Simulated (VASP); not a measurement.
# SiAgI2 (Pmm2) in VASP: single point with revPBE

Aim: the single point of SiAgI2 with revPBE.

Everything below comes from runs of VASP 6.6.1. Logs are shortened: lines on timing, memory, paths and dates and some standing lists are left out, and cuts for length are marked.

**1. The cell of the first run**

Symmetry: Pmm2, No. 25, orthorhombic system. The conventional cell has a = 3.327 Å, b = 4.319 Å, c = 7.332 Å, α = 90.00°, β = 90.00°, γ = 90.00°. I (site symmetry mm2) has 2 Si at 2.79 Å and 2 Ag at 2.86 Å and 2 I at 3.33 Å within 3.7 Å. I (site symmetry mm2) has 2 Ag at 2.80 Å and 2 Si at 2.87 Å and 2 I at 3.33 Å within 3.7 Å. Si (site symmetry mm2) has 4 Ag at 2.78 Å and 4 I at 2.79 to 2.87 Å and 2 Si at 3.33 Å within 3.7 Å. Within 3.7 Å of Ag (site symmetry mm2) lie 4 Si at 2.78 Å and 4 I at 2.80 to 2.86 Å and 2 Ag at 3.33 Å.

**2. Single point, revPBE**

The input, INCAR:

```
  PREC = Accurate
  ENCUT = 500
  EDIFF = 1E-6
  ISMEAR = -1
  SIGMA = 0.1
  LREAL = F
  LASPH = T
  NELM = 120
  ALGO = Normal
  ISIF = 2
  LWAVE = F
  LCHARG = T
  GGA = RE
  LELF = T
  LVHAR = T
  NBANDS = 22
  GGA_COMPAT = F
```

The input, KPOINTS:

```
Automatic mesh
0
Gamma
  5 4 3
```

The input, POSCAR:

```
SiAgI2
1.0
    3.3274510000      0.0000000000      0.0000000000
    0.0000000000      4.3192870000      0.0000000000
    0.0000000000      0.0000000000      7.3321230000
I Si Ag
2 1 1
Direct
    0.5000000000      0.5000000000      0.7790000000
    0.0000000000      0.0000000000      0.2200000000
    0.5000000000      0.0000000000      0.5390000000
    0.0000000000      0.5000000000      0.4620000000
```

Potentials or basis: VASP PAW PBE potentials, release 64 (I, Si, Ag).

Command:

```sh
> cat potpaw_PBE.64/I/POTCAR potpaw_PBE.64/Si/POTCAR potpaw_PBE.64/Ag/POTCAR > POTCAR
> mpirun -np 1 vasp_std > vasp.out
```

OUTCAR:

```text
PREC = Accurate
   ENCUT = 500
   EDIFF = 1E-6
   ISMEAR = -1
   LREAL = F
   LASPH = T
   NELM = 120
   ISIF = 2
   GGA = RE

 ion  position               nearest neighbor table
   1  0.500  0.500  0.779-   3 2.79   3 2.79   4 2.86   4 2.86
   2  0.000  0.000  0.220-   4 2.80   4 2.80   3 2.87   3 2.87
   3  0.500  0.000  0.539-   4 2.78   4 2.78   4 2.78   4 2.78   1 2.79   1 2.79   2 2.87   2 2.87

   4  0.000  0.500  0.462-   3 2.78   3 2.78   3 2.78   3 2.78   2 2.80   2 2.80   1 2.86   1 2.86

  LATTYP: Found a simple orthorhombic cell.
 ALAT       =     3.3274510000
 B/A-ratio  =     1.2980768162
 C/A-ratio  =     2.2035254614

  Lattice vectors:

 A1 = (   3.3274510000,   0.0000000000,   0.0000000000)
 A2 = (   0.0000000000,   4.3192870000,   0.0000000000)
 A3 = (   0.0000000000,   0.0000000000,   7.3321230000)

Analysis of symmetry for initial positions (statically):
=====================================================================
 Subroutine PRICEL returns:
 Original cell was already a primitive cell.

 Routine SETGRP: Setting up the symmetry group for a
 simple orthorhombic supercell.

 Subroutine GETGRP returns: Found  4 space group operations
 (whereof  4 operations were pure point group operations)
 out of a pool of  8 trial point group operations.

The static configuration has the point symmetry C_2v.

Analysis of symmetry for dynamics (positions and initial velocities):
=====================================================================
 Subroutine PRICEL returns:
 Original cell was already a primitive cell.

 Routine SETGRP: Setting up the symmetry group for a
 simple orthorhombic supercell.

 Subroutine GETGRP returns: Found  4 space group operations
 (whereof  4 operations were pure point group operations)
 out of a pool of  8 trial point group operations.

The dynamic configuration has the point symmetry C_2v.

 Subroutine INISYM returns: Found  4 space group operations
 (whereof  4 operations are pure point group operations),
 and found     1 'primitive' translations

----------------------------------------------------------------------------------------

                                     Primitive cell

  volume of cell :     105.3789

  direct lattice vectors                    reciprocal lattice vectors
     3.327451000  0.000000000  0.000000000     0.300530346  0.000000000  0.000000000
     0.000000000  4.319287000  0.000000000     0.000000000  0.231519693  0.000000000
     0.000000000  0.000000000  7.332123000     0.000000000  0.000000000  0.136386146

  length of vectors
     3.327451000  4.319287000  7.332123000     0.300530346  0.231519693  0.136386146

  position of ions in fractional coordinates (direct lattice)
     0.500000000  0.500000000  0.779000000
     0.000000000  0.000000000  0.220000000
     0.500000000  0.000000000  0.539000000
     0.000000000  0.500000000  0.462000000

  ion indices of the primitive-cell ions
   primitive index   ion index
                 1           1
                 2           2
                 3           3
                 4           4

----------------------------------------------------------------------------------------

 KPOINTS: Automatic mesh

Automatic generation of k-mesh.
 Grid dimensions read from file:
 generate k-points for:    5    4    3

 Generating k-lattice:

  Cartesian coordinates                     Fractional coordinates (reciprocal lattice)
     0.060106069  0.000000000  0.000000000     0.200000000  0.000000000  0.000000000
     0.000000000  0.057879923  0.000000000     0.000000000  0.250000000  0.000000000
     0.000000000  0.000000000  0.045462049     0.000000000  0.000000000  0.333333333

  Length of vectors
     0.060106069  0.057879923  0.045462049

  Shift w.r.t. Gamma in fractional coordinates (k-lattice)
     0.000000000  0.000000000  0.000000000

 Subroutine IBZKPT returns following result:
 ===========================================

 Found     18 irreducible k-points:

 Following reciprocal coordinates:
            Coordinates               Weight
  0.000000  0.000000  0.000000      1.000000
  0.200000  0.000000  0.000000      2.000000
  0.400000  0.000000  0.000000      2.000000
  0.000000  0.250000  0.000000      2.000000
  0.200000  0.250000  0.000000      4.000000
  0.400000  0.250000  0.000000      4.000000
[... 10 lines left out ...]
  0.200000  0.500000  0.333333      4.000000
  0.400000  0.500000  0.333333      4.000000
   k-points           NKPTS =     18   k-points in BZ     NKDIM =     18   number of bands    NBANDS=     22
   number of dos      NEDOS =    301   number of ions     NIONS =      4
   total plane-waves  NPLWV =  41472
   dimension x,y,z NGX =    24 NGY =   32 NGZ =   54
   dimension x,y,z NGXF=    48 NGYF=   64 NGZF=  108
   ions per type =               2   1   1
   NGX,Y,Z   is equivalent  to a cutoff of  11.99, 12.32, 12.24 a.u.
   NGXF,Y,Z  is equivalent  to a cutoff of  23.98, 24.63, 24.49 a.u.
 SYSTEM =  unknown system
   PREC   = accura    normal or accurate (medium, high low for compatibility)
   ISTART =      0    job   : 0-new  1-cont  2-samecut
   ICHARG =      2    charge: 1-file 2-atom 10-const
   ISPIN  =      1    spin polarized calculation?
   LNONCOLLINEAR =      F non collinear calculations
   LSORBIT =      F    spin-orbit coupling
   LASPH  =      T    aspherical Exc in radial PAW
   ENCUT  =  500.0 eV  36.75 Ry    6.06 a.u.   6.07  7.88 13.37*2*pi/ulx,y,z
   NELM   =    120;   NELMIN=  2; NELMDL= -5     # of ELM steps
   EDIFF  = 0.1E-05   stopping-criterion for ELM
   LREAL  =      F    real-space projection
[... 7 lines left out ...]
   TEBEG  =    0.0;   TEEND  =   0.0 temperature during run
   PSTRESS=    0.0 pullay stress
   NELECT =      29.0000    total number of electrons
   NUPDOWN=      -1.0000    fix difference up-down
   EMIN   =  10.00;   EMAX   =-10.00  energy-range for DOS
   EFERMI =   0.00;   METHOD = LEGACY
   ISMEAR =    -1;   SIGMA  =   0.10  broadening in eV -4-tet -1-fermi 0-gaus
   EFERMI_NEDOS =   21; number of points for ismear=-14 and -15
   IALGO  =     38    algorithm
   IMIX   =      4    mixing-type and parameters
     AMIX     =   0.40;   BMIX     =  1.00
     AMIX_MAG =   1.60;   BMIX_MAG =  1.00
  volume/ion in A,a.u.               =      26.34       177.78
  Fermi-wavevector in a.u.,A,eV,Ry     =   1.064853  2.012280 15.427809  1.133912
  Thomas-Fermi vector in A             =   2.200385
   LORBIT       =      0    0 simple, 1 ext, 2 COOP (PROOUT), +10 PAW based schemes
   GGA     = RE    functional components
   LHFCALC =     F    Hartree Fock is set to
   AEXX    =    0.0000 exact exchange contribution
   IVDW    =     0    specifies the selected vdW correction
   LEPSILON=     F    determine dielectric tensor
   LRPA    =     F    only Hartree local field effects (RPA)
 non-spin polarized calculation
  energy-cutoff  :      500.00
  volume of cell :      105.38
 maximum number of plane-waves:      2688
   NGX = 13   NGY = 15   NGZ = 27

 number of electron      29.0000001 magnetization

 Free energy of the ion-electron system (eV)
  ---------------------------------------------------
  ext. energy  EPLUGINS =         0.00000000
  ---------------------------------------------------
  free energy    TOTEN  =        -7.26414935 eV

  energy without entropy =       -7.20762795  energy(sigma->0) =       -7.23588865

 E-fermi :   7.1208     XC(G=0):  -9.4288

 val. band max:        7.1069895481   @ k =   0.0000   0.0000   0.0000
 cond. band min:       7.2168112616   @ k =   0.2000   0.5000   0.3333
 fundamental gap:      0.1098217135
 Fermi energy:         7.1207909295

 k-point     1 :       0.0000    0.0000    0.0000
  band No.  band energies     occupation
      1      -8.1139      2.00000
      2      -7.4266      2.00000
      3      -2.4260      2.00000
      4       0.5779      2.00000
      5       0.6263      2.00000
      6       1.3417      2.00000
[... 14 lines left out ...]
     21      13.4319      0.00000
     22      14.4556      0.00000

 k-point     2 :       0.2000    0.0000    0.0000
  band No.  band energies     occupation
      1      -7.7472      2.00000
      2      -7.1298      2.00000
      3      -2.0083      2.00000
      4       0.6851      2.00000
      5       0.7180      2.00000
      6       0.9329      2.00000
[... 14 lines left out ...]
     21      13.8815      0.00000
     22      13.9617      0.00000

 k-point     3 :       0.4000    0.0000    0.0000
  band No.  band energies     occupation
      1      -6.9409      2.00000
      2      -6.5861      2.00000
      3      -1.1317      2.00000
      4       0.2446      2.00000
      5       0.4143      2.00000
      6       0.4227      2.00000
[... 14 lines left out ...]
     21      11.9809      0.00000
     22      12.9745      0.00000

 k-point     4 :       0.0000    0.2500    0.0000
  band No.  band energies     occupation
      1      -7.9048      2.00000
      2      -7.4005      2.00000
      3      -2.3127      2.00000
      4       0.1654      2.00000
      5       0.6312      2.00000
      6       0.9850      2.00000
[... 14 lines left out ...]
     21      12.7759      0.00000
     22      13.4427      0.00000

 k-point     5 :       0.2000    0.2500    0.0000
  band No.  band energies     occupation
      1      -7.5472      2.00000
      2      -7.0966      2.00000
      3      -1.9914      2.00000
      4       0.3750      2.00000
      5       0.7436      2.00000
      6       0.8279      2.00000
[... 267 lines left out ...]
 k-point    16 :       0.0000    0.5000    0.3333
  band No.  band energies     occupation
      1      -7.5628      2.00000
      2      -7.4805      2.00000
      3      -2.4168      2.00000
      4      -0.2846      2.00000
      5       0.7697      2.00000
      6       0.8151      2.00000
[... 14 lines left out ...]
     21      13.3940      0.00000
     22      14.2682      0.00000

 k-point    17 :       0.2000    0.5000    0.3333
  band No.  band energies     occupation
      1      -7.2156      2.00000
      2      -7.1694      2.00000
      3      -2.1920      2.00000
      4       0.1997      2.00000
      5       0.8388      2.00000
      6       0.8972      2.00000
[... 14 lines left out ...]
     21      13.6645      0.00000
     22      14.5427      0.00000

 k-point    18 :       0.4000    0.5000    0.3333
  band No.  band energies     occupation
      1      -6.5493      2.00000
      2      -6.4852      2.00000
      3      -2.0201      2.00000
      4       0.5234      2.00000
      5       0.8240      2.00000
      6       0.9446      2.00000
[... 14 lines left out ...]
     21      12.5989      0.00000
     22      14.3685      0.00000

------------------------ aborting loop because EDIFF is reached ----------------------------------------

  FORCE on cell =-STRESS in cart. coord.  units (eV):
  Direction    XX          YY          ZZ          XY          YZ          ZX
  --------------------------------------------------------------------------------------
  -------------------------------------------------------------------------------------
  Total       12.1408059      6.8564503      9.8474739      0.0000000      0.0000000      0.0000000
  in kB      184.5884928    104.2452905    149.7207340      0.0000000      0.0000000      0.0000000
  external PRESSURE =     146.1848391 kB  Pullay stress =       0.0000000 kB

 VOLUME and BASIS-vectors are now :
 -----------------------------------------------------------------------------
  energy-cutoff  :      500.00
  volume of cell :      105.38
      direct lattice vectors                 reciprocal lattice vectors
     3.327451000  0.000000000  0.000000000     0.300530346  0.000000000  0.000000000
     0.000000000  4.319287000  0.000000000     0.000000000  0.231519693  0.000000000
     0.000000000  0.000000000  7.332123000     0.000000000  0.000000000  0.136386146

 POSITION                                       TOTAL-FORCE (eV/Angst)
 -----------------------------------------------------------------------------------
      1.66373      2.15964      5.71172         0.000000      0.000000      2.120608
      0.00000      0.00000      1.61307         0.000000      0.000000     -2.193235
      1.66373      0.00000      3.95201         0.000000      0.000000      0.486337
      0.00000      2.15964      3.38744         0.000000      0.000000     -0.413710
 -----------------------------------------------------------------------------------
    total drift:                               -0.000000     -0.000000     -0.000014

  FREE ENERGIE OF THE ION-ELECTRON SYSTEM (eV)
  ---------------------------------------------------
  free  energy   TOTEN  =        -7.2641493494 eV

  energy  without entropy=       -7.2076279470  energy(sigma->0) =       -7.23588865
```

Run time: 34 s. Hardware: 1 thread of Intel Xeon (Emerald Rapids), shared host; peak memory 0.21 GiB.

What came out:

| Item | Value |
| --- | --- |
| Free energy | -7.2641 eV |
| Pressure | 14.6 GPa |
| Largest force | 2.193 eV/Å |
| Band gap on the k mesh | zero (an odd number of electrons rules out a gap without spin polarisation) |

Forces on the atoms (eV/Å):
```
I    0.000  0.000  2.121
I    0.000  0.000 -2.193
Si   0.000  0.000  0.486
Ag   0.000  0.000 -0.414
```

Caveat: the k points lie up to 0.38 Å⁻¹ apart, too coarse for converged energies and pressures of a metal; the PAW data sets were made with another functional, which shifts forces and pressure a little; spin-orbit coupling is left out, which moves the levels of the heavy elements; this functional lacks dispersion, which binds layers or chains, so the pressure and a relaxed spacing across them are unreliable; an odd number of electrons without spin polarisation forces a metal; a magnetic or distorted state may lie lower.

The gap in the log of VASP goes by the Fermi energy; the results here count the filled bands.